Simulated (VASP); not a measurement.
Input of a VASP 6.6.1 run:

The input INCAR:

```
  PREC = Accurate
  ENCUT = 500
  EDIFF = 1E-7
  ISMEAR = -1
  SIGMA = 0.15
  LREAL = F
  LASPH = T
  NELM = 120
  ALGO = Normal
  ISIF = 3
  LWAVE = F
  LCHARG = F
  GGA = PE
  IBRION = 2
  NSW = 80
  EDIFFG = -0.001
  GGA_COMPAT = F
  NELMIN = 4
```

KPOINTS

```
regular mesh
0
Gamma
  20 20 20
```

Contents of POSCAR:

```
Ag
1.0
    0.0000000000      2.0736970912      2.0736970912
    2.0736970912      0.0000000000      2.0736970912
    2.0736970912      2.0736970912      0.0000000000
Ag
1
Direct
    0.0000000000      0.0000000000      0.0000000000
```

Potentials or basis: VASP PAW PBE potentials, release 64 (Ag).

Command:

```sh
$ cat potpaw_PBE.64/Ag/POTCAR > POTCAR
$ mpirun -np 1 vasp_std > vasp.out
```

Estimate the band gap on the k mesh.

zero (an odd number of electrons rules out a gap without spin polarisation).

Final structure:
```yaml
crystal:
  lattice:
    - [0.00000, 2.07370, 2.07370]
    - [2.07370, 0.00000, 2.07370]
    - [2.07370, 2.07370, 0.00000]
  atoms:
    - { symbol: Ag, position: [0.00000, 0.00000, 0.00000] }
```

Time and hardware: the PBE cell relaxation behind this took 29 s (wall time) on one MPI rank of Intel Xeon (Emerald Rapids). The host was shared, so the time is rough.
